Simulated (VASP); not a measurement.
# MgS (I4/mmm) in VASP: a series of runs, part 2 of 2

VASP 6.6.1. The steps go on from the part before.

## (4) Electric field gradients, LDA (equal xx and yy strain of -1 %)

Contents of INCAR:

```
SYSTEM = MgS
PREC = Accurate
ENCUT = 520
EDIFF = 1E-8
ISMEAR = -1
SIGMA = 0.01
LREAL = .False.
LASPH = .True.
NELM = 120
ALGO = Normal
ISIF = 2
LWAVE = .False.
LCHARG = .False.
GGA = CA
LEFG = .True.
NBANDS = 11
GGA_COMPAT = .False.
```

Contents of KPOINTS:

```
regular mesh
0
Gamma
  8 8 8
  0 0 0
```

Contents of POSCAR:

```
MgS
1.0
    0.0000000000      2.5756335000      2.6016500000
    2.5756335000      0.0000000000      2.6016500000
    2.5756335000      2.5756335000      0.0000000000
Mg S
1 1
Direct
    0.0000000000      0.0000000000      0.0000000000
    0.5000000000      0.5000000000      0.5000000000
```

Potentials or basis: VASP PAW LDA potentials, release 64 (Mg, S).

On the command line:

```
$ cat potpaw_LDA.64/Mg/POTCAR potpaw_LDA.64/S/POTCAR > POTCAR
$ mpirun -np 1 vasp_std > vasp.out
```

OUTCAR:

```text
SYSTEM = MgS
   PREC = Accurate
   ENCUT = 520
   EDIFF = 1E-8
   ISMEAR = -1
   LREAL = .False.
   LASPH = .True.
   NELM = 120
   ISIF = 2
   GGA = CA

 ion  position               nearest neighbor table
   1  0.000  0.000  0.000-   2 2.58   2 2.58   2 2.58   2 2.58   2 2.60   2 2.60
   2  0.500  0.500  0.500-   1 2.58   1 2.58   1 2.58   1 2.58   1 2.60   1 2.60

  LATTYP: Found a body centered tetragonal cell.
 ALAT       =     3.6424958274
 C/A-ratio  =     1.4284985479

  Lattice vectors:

 A1 = (  -2.5756335000,   0.0000000000,   2.6016500000)
 A2 = (   2.5756335000,   0.0000000000,   2.6016500000)
 A3 = (   0.0000000000,   2.5756335000,  -2.6016500000)

Analysis of symmetry for initial positions (statically):
=====================================================================
 Subroutine PRICEL returns:
 Original cell was already a primitive cell.

 Routine SETGRP: Setting up the symmetry group for a
 body centered tetragonal supercell.

 Subroutine GETGRP returns: Found 16 space group operations
 (whereof 16 operations were pure point group operations)
 out of a pool of 16 trial point group operations.

The static configuration has the point symmetry D_4h.

Analysis of symmetry for dynamics (positions and initial velocities):
=====================================================================
 Subroutine PRICEL returns:
 Original cell was already a primitive cell.

 Routine SETGRP: Setting up the symmetry group for a
 body centered tetragonal supercell.

 Subroutine GETGRP returns: Found 16 space group operations
 (whereof 16 operations were pure point group operations)
 out of a pool of 16 trial point group operations.

The dynamic configuration has the point symmetry D_4h.
[... 163 lines left out ...]
      9      13.9790      0.00000
     10      14.1208      0.00000
     11      16.1656      0.00000
[... 309 lines left out ...]
 k-point    24 :       0.3750    0.0000    0.1250
  band No.  band energies     occupation
      1      -7.9370      2.00000
      2      -0.1344      2.00000
      3       2.8126      2.00000
      4       2.9274      2.00000
      5       8.9110      0.00000
      6      10.2876      0.00000
      7      11.6857      0.00000
      8      11.9972      0.00000
      9      15.0829      0.00000
     10      16.5686      0.00000
     11      16.6354      0.00000

 [... further k-points ...]
[... 5 lines left out ...]
  --------------------------------------------------------------------------------------
  -------------------------------------------------------------------------------------
  Total       -0.4367704     -0.4367704     -0.6640867      0.0000000     -0.0000000     -0.0000000
  in kB      -20.2729426    -20.2729426    -30.8239550      0.0000000     -0.0000000     -0.0000000
  external PRESSURE =     -23.7899468 kB  Pullay stress =       0.0000000 kB

 VOLUME and BASIS-vectors are now :
 -----------------------------------------------------------------------------
  energy-cutoff  :      520.00
  volume of cell :       34.52
      direct lattice vectors                 reciprocal lattice vectors
     0.000000000  2.575633500  2.601650000    -0.194126998  0.194126998  0.192185728
     2.575633500  0.000000000  2.601650000     0.194126998 -0.194126998  0.192185728
     2.575633500  2.575633500  0.000000000     0.194126998  0.194126998 -0.192185728

 POSITION                                       TOTAL-FORCE (eV/Angst)
 -----------------------------------------------------------------------------------
      0.00000      0.00000      0.00000         0.000000      0.000000      0.000000
      2.57563      2.57563      2.60165        -0.000000     -0.000000      0.000000
 -----------------------------------------------------------------------------------
    total drift:                                0.000000      0.000000      0.000000

  FREE ENERGIE OF THE ION-ELECTRON SYSTEM (eV)
  ---------------------------------------------------
  free  energy   TOTEN  =        -9.5840924700 eV

  energy  without entropy=       -9.5840924700  energy(sigma->0) =       -9.58409247

 Electric field gradients (V/A^2)
---------------------------------------------------------------------
 ion       V_xx      V_yy      V_zz      V_xy      V_xz      V_yz
---------------------------------------------------------------------
   1      -0.869    -0.869     1.738     0.000     0.000     0.000
   2      -0.455    -0.455     0.911    -0.000    -0.000    -0.000
---------------------------------------------------------------------

 Electric field gradients after diagonalization (V/A^2)
 (convention: |V_zz| > |V_xx| > |V_yy|)
----------------------------------------------------------------------
 ion       V_xx      V_yy      V_zz     asymmetry (V_yy - V_xx)/ V_zz
----------------------------------------------------------------------
   1      -0.869    -0.869     1.738       0.000
   2      -0.456    -0.455     0.911       0.001
----------------------------------------------------------------------

           NMR quadrupolar parameters

 Cq : quadrupolar parameter    Cq=e*Q*V_zz/h
 eta: asymmetry parameters     (V_yy - V_xx)/ V_zz
 Q  : nuclear electric quadrupole moment in mb (millibarn)
----------------------------------------------------------------------
 ion       Cq(MHz)       eta       Q (mb)
----------------------------------------------------------------------
   1       0.004       0.000       1.000
   2       0.002       0.001       1.000
----------------------------------------------------------------------
```

OSZICAR:

```text
N       E                     dE             d eps       ncg     rms          rms(c)
DAV:   1     0.210351650208E+02    0.21035E+02   -0.34462E+03  1330   0.587E+02
DAV:   2    -0.859911676884E+01   -0.29634E+02   -0.27481E+02  1635   0.999E+01
DAV:   3    -0.100068413723E+02   -0.14077E+01   -0.14052E+01  1626   0.231E+01
DAV:   4    -0.100149466107E+02   -0.81052E-02   -0.81046E-02  1596   0.206E+00
DAV:   5    -0.100150100851E+02   -0.63474E-04   -0.63474E-04  1617   0.176E-01    0.450E+00
DAV:   6    -0.963787665868E+01    0.37713E+00   -0.82072E-01  1513   0.350E+00    0.346E+00
DAV:   7    -0.958942302390E+01    0.48454E-01   -0.19316E-01  1572   0.182E+00    0.215E+00
DAV:   8    -0.958447465566E+01    0.49484E-02   -0.12156E-02  1466   0.605E-01    0.841E-01
DAV:   9    -0.958412339175E+01    0.35126E-03   -0.67312E-04  1526   0.133E-01    0.365E-01
DAV:  10    -0.958409886098E+01    0.24531E-04   -0.61593E-05  1543   0.378E-02    0.141E-01
DAV:  11    -0.958409243731E+01    0.64237E-05   -0.31526E-05  1526   0.238E-02    0.167E-02
DAV:  12    -0.958409249418E+01   -0.56872E-07   -0.39740E-07  1526   0.432E-03    0.132E-02
DAV:  13    -0.958409247127E+01    0.22910E-07   -0.64288E-08  1534   0.128E-03    0.684E-04
DAV:  14    -0.958409247005E+01    0.12194E-08   -0.57426E-09   904   0.342E-04
   1 F= -.95840925E+01 E0= -.95840925E+01  d E =-.105718E-11
```

stdout:

```text
POSCAR found type information on POSCAR MgS
 POSCAR found :  2 types and       2 ions
 scaLAPACK will be used
 LDA part: xc-table for (Slater(with rela. corr.)+CA(PZ))
 , standard interpolation
 POSCAR, INCAR and KPOINTS ok, starting setup
 FFT: planning ... GRIDC
 FFT: planning ... GRID_SOFT
 FFT: planning ... GRID
 WAVECAR not read
 entering main loop
ion   1

ion   2
```

Wall time 28 s (1 thread of Intel Xeon 8481C, shared host); peak memory 0.15 GiB.

What came out:

* Free energy: -9.5841 eV
* Pressure: -2.4 GPa
* Band gap on the k mesh: 2.55 eV (least direct gap 3.62 eV)
* Largest electric field gradient by atom: Mg +1.7; S +0.9 V/Å²

Levels at points of the mesh, in eV from the valence-band top:
```csv
k point,band 1,band 2,band 3,band 4,band 5,band 6,band 7,band 8
"(0.00, 0.00, 0.00)",-12.79,-0.04,-0.04,0.00,3.62,7.73,7.83,7.83
"(0.50, 0.00, 0.00)",-11.40,-5.04,-0.66,-0.63,4.38,6.68,6.79,10.03
"(0.50, 0.50, 0.00)",-11.03,-4.40,-1.75,-1.75,2.61,4.18,11.89,12.77
"(0.50, 0.00, 0.50)",-10.99,-4.38,-1.84,-1.75,2.55,4.15,12.00,12.79
```

Electric field gradients, principal values (V/Å²):
```csv
atom,least,middle,greatest (by size)
1 Mg,-0.869,-0.869,1.738
2 S,-0.455,-0.456,0.911
```

Caveat: the cell differs from its parent crystal (equal xx and yy strain of -1 %); without QUAD_EFG the Cq values of the log hold for a quadrupole moment of 1 mb, not for the nuclei.

## (5) Electric field gradients, LDA (equal xx and yy strain of -2 %)

Contents of INCAR:

```
SYSTEM = MgS
  PREC = Accurate
  ENCUT = 520
  EDIFF = 1E-8
  ISMEAR = -1
  SIGMA = 0.01
  LREAL = .False.
  LASPH = .True.
  NELM = 120
  ALGO = Normal
  ISIF = 2
  LWAVE = .False.
  LCHARG = .False.
  LEFG = .True.
  NBANDS = 11
  GGA_COMPAT = .False.
```

Contents of KPOINTS:

```
Automatic mesh
0
Gamma
  8 8 8
  0 0 0
```

Contents of POSCAR:

```
MgS
1.0
    0.0000000000      2.5496170000      2.6016500000
    2.5496170000      0.0000000000      2.6016500000
    2.5496170000      2.5496170000      0.0000000000
Mg S
1 1
Direct
    0.0000000000      0.0000000000      0.0000000000
    0.5000000000      0.5000000000      0.5000000000
```

Potentials or basis: VASP PAW LDA potentials, release 64 (Mg, S).

On the command line:

```
$ cat potpaw_LDA.64/Mg/POTCAR potpaw_LDA.64/S/POTCAR > POTCAR
$ mpirun -np 1 vasp_std > vasp.out
```

OUTCAR:

```text
SYSTEM = MgS
   PREC = Accurate
   ENCUT = 520
   EDIFF = 1E-8
   ISMEAR = -1
   LREAL = .False.
   LASPH = .True.
   NELM = 120
   ISIF = 2

 ion  position               nearest neighbor table
   1  0.000  0.000  0.000-   2 2.55   2 2.55   2 2.55   2 2.55   2 2.60   2 2.60
   2  0.500  0.500  0.500-   1 2.55   1 2.55   1 2.55   1 2.55   1 2.60   1 2.60

  LATTYP: Found a body centered tetragonal cell.
 ALAT       =     3.6057029403
 C/A-ratio  =     1.4430750636

  Lattice vectors:

 A1 = (  -2.5496170000,   0.0000000000,   2.6016500000)
 A2 = (   2.5496170000,   0.0000000000,   2.6016500000)
[... 548 lines left out ...]
  free  energy   TOTEN  =        -9.5883153262 eV

  energy  without entropy=       -9.5883153262  energy(sigma->0) =       -9.58831533

 Electric field gradients (V/A^2)
---------------------------------------------------------------------
 ion       V_xx      V_yy      V_zz      V_xy      V_xz      V_yz
---------------------------------------------------------------------
   1      -1.787    -1.787     3.574     0.000     0.000     0.000
   2      -1.060    -1.060     2.121    -0.000    -0.000    -0.000
---------------------------------------------------------------------

 Electric field gradients after diagonalization (V/A^2)
 (convention: |V_zz| > |V_xx| > |V_yy|)
----------------------------------------------------------------------
 ion       V_xx      V_yy      V_zz     asymmetry (V_yy - V_xx)/ V_zz
----------------------------------------------------------------------
   1      -1.787    -1.787     3.574       0.000
   2      -1.061    -1.060     2.121       0.000
----------------------------------------------------------------------

           NMR quadrupolar parameters

 Cq : quadrupolar parameter    Cq=e*Q*V_zz/h
 eta: asymmetry parameters     (V_yy - V_xx)/ V_zz
 Q  : nuclear electric quadrupole moment in mb (millibarn)
----------------------------------------------------------------------
 ion       Cq(MHz)       eta       Q (mb)
----------------------------------------------------------------------
   1       0.009       0.000       1.000
   2       0.005       0.000       1.000
----------------------------------------------------------------------
```

Run time: 15 s. Hardware: 1 thread of Intel Xeon (Emerald Rapids), shared host; peak memory 0.15 GiB.

What came out:

- Free energy: -9.5883 eV
- Pressure: -0.7 GPa
- Band gap on the k mesh: 2.55 eV (least direct gap 3.76 eV)
- Largest electric field gradient by atom: Mg +3.6; S +2.1 V/Å²

Stress tensor (GPa, compression positive):
```
 0.05  0.00  0.00
 0.00  0.05  0.00
 0.00  0.00 -2.30
```

Electric field gradients, principal values (V/Å²):
```csv
atom,least,middle,greatest (by size)
1 Mg,-1.787,-1.787,3.574
2 S,-1.060,-1.061,2.121
```

Caveat: the cell differs from its parent crystal (equal xx and yy strain of -2 %); without QUAD_EFG the Cq values of the log hold for a quadrupole moment of 1 mb, not for the nuclei. A k mesh can miss the band edges.

## (6) Overview

```tsv
cell	gap on the mesh (eV)	pressure (GPa)
a = 3.625, b = 3.625, c = 3.679 Å, angles 59.5, 59.5, 61.0°, 2 atoms	2.48	-1.4
a = 3.716, b = 3.716, c = 3.679 Å, angles 60.3, 60.3, 59.3°, 2 atoms	2.43	-5.1
a = 3.661, b = 3.661, c = 3.642 Å, angles 60.2, 60.2, 59.7°, 2 atoms	2.55	-2.4
a = 3.643, b = 3.643, c = 3.606 Å, angles 60.3, 60.3, 59.3°, 2 atoms	2.55	-0.7
```

Alike in all rows: task electric field gradients; level LDA; potentials or basis VASP PAW LDA potentials, release 64 (Mg, S); no spin polarisation; k mesh 8 × 8 × 8; cutoff (eV) 520; smearing fermi-dirac 0.01 eV.

Caveats: the cell stands under tension (at least some runs).

Absolute energies hang on the potentials; compare differences alone.
